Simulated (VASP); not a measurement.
# TiB2 (P6/mmm) in VASP: further runs, part 3 of 3

VASP 6.6.1. Earlier steps stand in the parts before.

### 6 Electric field gradients, PBEsol (8.72 Å³/atom)

This run uses another cell than the first one, of 8.72 Å³/atom.

Input file INCAR:

```
PREC     = Accurate       # precision mode
ENCUT    = 520            # plane-wave cutoff, eV
EDIFF    = 1E-8           # SCF threshold, eV
ISMEAR   = -1             # smearing method
SIGMA    = 0.08           # smearing width, eV
LREAL    = False          # projectors in reciprocal space
LASPH    = True           # aspherical terms in the spheres
NELM     = 100            # most SCF steps
ALGO     = Normal         # electronic algorithm
ISIF     = 2              # what is computed and relaxed
LWAVE    = False          # write WAVECAR
LCHARG   = False          # write CHGCAR
GGA      = PS             # functional
LEFG     = True         
NBANDS   = 16             # bands
```

Input file KPOINTS:

```
Automatic mesh
0
Gamma
  15 15 13
```

Input file POSCAR:

```
TiB2
1.0
    3.0492597015      0.0000000000      0.0000000000
   -1.5246298507      2.6407363642      0.0000000000
    0.0000000000      0.0000000000      3.2497807555
Ti B
1 2
Direct
    0.0000000000      0.0000000000      0.0000000000
    0.3333333333      0.6666666667      0.5000000000
    0.6666666667      0.3333333333      0.5000000000
```

Potentials or basis: VASP PAW PBE potentials, release 64 (Ti_sv, B).

Launch:

```bash
$ cat potpaw_PBE.64/Ti_sv/POTCAR potpaw_PBE.64/B/POTCAR > POTCAR
$ mpirun -np 1 vasp_std > vasp.out
```

OUTCAR:

```text
PREC = Accurate
   ENCUT = 520
   EDIFF = 1E-8
   ISMEAR = -1
   LREAL = False
   LASPH = True
   NELM = 100
   ISIF = 2
   GGA = PS

 ion  position               nearest neighbor table
   1  0.000  0.000  0.000-   2 2.40   3 2.40   2 2.40   3 2.40   2 2.40   2 2.40   3 2.40   3 2.40
                             3 2.40   3 2.40   2 2.40   2 2.40
   2  0.333  0.667  0.500-   3 1.76   3 1.76   3 1.76   1 2.40   1 2.40   1 2.40   1 2.40   1 2.40
                             1 2.40
   3  0.667  0.333  0.500-   2 1.76   2 1.76   2 1.76   1 2.40   1 2.40   1 2.40   1 2.40   1 2.40
                             1 2.40

  LATTYP: Found a hexagonal cell.
 ALAT       =     3.0492597015
 C/A-ratio  =     1.0657605693

  Lattice vectors:

 A1 = (   3.0492597015,   0.0000000000,   0.0000000000)
 A2 = (  -1.5246298507,   2.6407363642,   0.0000000000)
 A3 = (   0.0000000000,   0.0000000000,   3.2497807555)

Analysis of symmetry for initial positions (statically):
=====================================================================
 Subroutine PRICEL returns:
 Original cell was already a primitive cell.

 Routine SETGRP: Setting up the symmetry group for a
 hexagonal supercell.

 Subroutine GETGRP returns: Found 24 space group operations
 (whereof 24 operations were pure point group operations)
 out of a pool of 24 trial point group operations.

The static configuration has the point symmetry D_6h.

Analysis of symmetry for dynamics (positions and initial velocities):
=====================================================================
 Subroutine PRICEL returns:
 Original cell was already a primitive cell.

 Routine SETGRP: Setting up the symmetry group for a
 hexagonal supercell.

 Subroutine GETGRP returns: Found 24 space group operations
 (whereof 24 operations were pure point group operations)
 out of a pool of 24 trial point group operations.

The dynamic configuration has the point symmetry D_6h.

 Subroutine INISYM returns: Found 24 space group operations
 (whereof 24 operations are pure point group operations),
 and found     1 'primitive' translations

----------------------------------------------------------------------------------------

                                     Primitive cell

  volume of cell :      26.1682

  direct lattice vectors                    reciprocal lattice vectors
     3.049259702  0.000000000  0.000000000     0.327948452  0.189341127  0.000000000
    -1.524629851  2.640736364  0.000000000     0.000000000  0.378682255  0.000000000
     0.000000000  0.000000000  3.249780755     0.000000000  0.000000000  0.307713066

  length of vectors
     3.049259702  3.049259701  3.249780755     0.378682255  0.378682255  0.307713066

  position of ions in fractional coordinates (direct lattice)
     0.000000000  0.000000000  0.000000000
     0.333333333  0.666666667  0.500000000
     0.666666667  0.333333333  0.500000000

  ion indices of the primitive-cell ions
   primitive index   ion index
                 1           1
                 2           2
                 3           3

[... 86 lines left out ...]
   ISMEAR =    -1;   SIGMA  =   0.08  broadening in eV -4-tet -1-fermi 0-gaus
   EFERMI_NEDOS =   21; number of points for ismear=-14 and -15
   IALGO  =     38    algorithm
   IMIX   =      4    mixing-type and parameters
     AMIX     =   0.40;   BMIX     =  1.00
     AMIX_MAG =   1.60;   BMIX_MAG =  1.00
  volume/ion in A,a.u.               =       8.72        58.86
  Fermi-wavevector in a.u.,A,eV,Ry     =   1.445133  2.730905 28.414536  2.088409
  Thomas-Fermi vector in A             =   2.563349
   LORBIT       =      0    0 simple, 1 ext, 2 COOP (PROOUT), +10 PAW based schemes
   GGA     = PS    functional components
   LHFCALC =     F    Hartree Fock is set to
   AEXX    =    0.0000 exact exchange contribution
   IVDW    =     0    specifies the selected vdW correction
   LEPSILON=     F    determine dielectric tensor
   LRPA    =     F    only Hartree local field effects (RPA)
 non-spin polarized calculation
  energy-cutoff  :      520.00
  volume of cell :       26.17
 maximum number of plane-waves:       721
 NGX is ok and might be reduce to    24

 number of electron      18.0000002 magnetization

 Free energy of the ion-electron system (eV)
  ---------------------------------------------------
  ext. energy  EPLUGINS =         0.00000000
  ---------------------------------------------------
  free energy    TOTEN  =       -25.76431298 eV

  energy without entropy =      -25.75603731  energy(sigma->0) =      -25.76017515

 E-fermi :   9.7008     XC(G=0): -12.7768

 val. band max:        9.6779466936   @ k =   0.0000   0.0000   0.3846
 cond. band min:       9.7024601433   @ k =   0.2000   0.2000   0.0769
 fundamental gap:      0.0245134497
 Fermi energy:         9.7008241450

 k-point     1 :       0.0000    0.0000    0.0000
  band No.  band energies     occupation
      1     -47.0564      2.00000
      2     -23.5122      2.00000
      3     -23.2027      2.00000
      4     -23.2027      2.00000
      5      -3.6687      2.00000
      6       7.1409      2.00000
[... 433 lines left out ...]
      3     -23.4418      2.00000
      4     -23.3760      2.00000
      5       0.8735      2.00000
      6       0.9945      2.00000
[... 8 lines left out ...]
     15      18.3154      0.00000
     16      19.4293      0.00000

 [... further k-points ...]

------------------------ aborting loop because EDIFF is reached ----------------------------------------

  FORCE on cell =-STRESS in cart. coord.  units (eV):
  Direction    XX          YY          ZZ          XY          YZ          ZX
  --------------------------------------------------------------------------------------
  -------------------------------------------------------------------------------------
  Total       -1.4545892     -1.4545892     -1.7450078     -0.0000000      0.0000000      0.0000000
  in kB      -89.0589185    -89.0589185   -106.8401350     -0.0000000      0.0000000      0.0000000
  external PRESSURE =     -94.9859907 kB  Pullay stress =       0.0000000 kB

 VOLUME and BASIS-vectors are now :
 -----------------------------------------------------------------------------
  energy-cutoff  :      520.00
  volume of cell :       26.17
      direct lattice vectors                 reciprocal lattice vectors
     3.049259702  0.000000000  0.000000000     0.327948452  0.189341127  0.000000000
    -1.524629851  2.640736364  0.000000000     0.000000000  0.378682255  0.000000000
     0.000000000  0.000000000  3.249780755     0.000000000  0.000000000  0.307713066

 POSITION                                       TOTAL-FORCE (eV/Angst)
 -----------------------------------------------------------------------------------
      0.00000      0.00000      0.00000         0.000000      0.000000      0.000000
     -0.00000      1.76049      1.62489         0.000000     -0.000000     -0.000000
      1.52463      0.88025      1.62489        -0.000000      0.000000      0.000000
 -----------------------------------------------------------------------------------
    total drift:                               -0.000000      0.000000      0.000000

  FREE ENERGIE OF THE ION-ELECTRON SYSTEM (eV)
  ---------------------------------------------------
  free  energy   TOTEN  =       -25.7643129843 eV

  energy  without entropy=      -25.7560373090  energy(sigma->0) =      -25.76017515

 Electric field gradients (V/A^2)
---------------------------------------------------------------------
 ion       V_xx      V_yy      V_zz      V_xy      V_xz      V_yz
---------------------------------------------------------------------
   1      -9.209    -9.211    18.420    -0.001    -0.000    -0.000
   2      -2.324    -2.324     4.648     0.000     0.000    -0.000
   3      -2.324    -2.324     4.648     0.000     0.000    -0.000
---------------------------------------------------------------------

 Electric field gradients after diagonalization (V/A^2)
 (convention: |V_zz| > |V_xx| > |V_yy|)
----------------------------------------------------------------------
 ion       V_xx      V_yy      V_zz     asymmetry (V_yy - V_xx)/ V_zz
----------------------------------------------------------------------
   1      -9.211    -9.208    18.420       0.000
   2      -2.324    -2.324     4.648       0.000
   3      -2.324    -2.324     4.648       0.000
----------------------------------------------------------------------

           NMR quadrupolar parameters

 Cq : quadrupolar parameter    Cq=e*Q*V_zz/h
 eta: asymmetry parameters     (V_yy - V_xx)/ V_zz
 Q  : nuclear electric quadrupole moment in mb (millibarn)
----------------------------------------------------------------------
 ion       Cq(MHz)       eta       Q (mb)
----------------------------------------------------------------------
   1       0.045       0.000       1.000
   2       0.011       0.000       1.000
   3       0.011       0.000       1.000
----------------------------------------------------------------------
```

Run time: 44 s. Hardware: 1 thread of Intel Xeon Platinum 8488C (Sapphire Rapids), shared host; peak memory 0.2 GiB.

Results:

```
Free energy                             : -25.7643 eV
Pressure                                : -9.5 GPa
Band gap on the k mesh                  : zero (bands 9 and 10 overlap by 0.45 eV)
Largest electric field gradient by atom : Ti +18.4; B +4.6 V/Å²
```

Levels at points of the mesh, in eV from the Fermi level:
```
           k point  band 7  band 8  band 9  band 10  band 11  band 12
(0.00, 0.00, 0.00)   -2.56   -2.31   -2.11     1.83     1.83     3.58
```

Electric field gradients, principal values (V/Å²):
```csv
atom,least,middle,greatest (by size)
1 Ti,-9.208,-9.211,18.420
2 B,-2.324,-2.324,4.648
3 B,-2.324,-2.324,4.648
```

Caveat: the cell stands under tension; without QUAD_EFG the Cq values of the log hold for a quadrupole moment of 1 mb, not for the nuclei; the PAW data sets were made with another functional, which shifts forces and pressure a little.

### 7 Summary

```tsv
cell	gap on the mesh (eV)	pressure (GPa)
a = 3.019, b = 3.019, c = 3.218 Å, angles 90.0, 90.0, 120.0°, 3 atoms	none	-2.2
a = 3.029, b = 3.029, c = 3.228 Å, angles 90.0, 90.0, 120.0°, 3 atoms	none	-4.8
a = 3.039, b = 3.039, c = 3.239 Å, angles 90.0, 90.0, 120.0°, 3 atoms	none	-7.2
a = 3.049, b = 3.049, c = 3.250 Å, angles 90.0, 90.0, 120.0°, 3 atoms	none	-9.5
```

Alike in all rows: task electric field gradients; level PBEsol; potentials or basis VASP PAW PBE potentials, release 64 (Ti_sv, B); no spin polarisation; k mesh 15 × 15 × 13; cutoff (eV) 520; smearing fermi-dirac 0.08 eV.

Caveats: the PAW data sets were made with another functional, which shifts forces and pressure a little; the cell stands under tension (at least some runs).

Total energies depend on the potentials used, so only differences within one code and one set of settings carry meaning.

The gap in the log of VASP goes by the Fermi energy; the results here count the filled bands.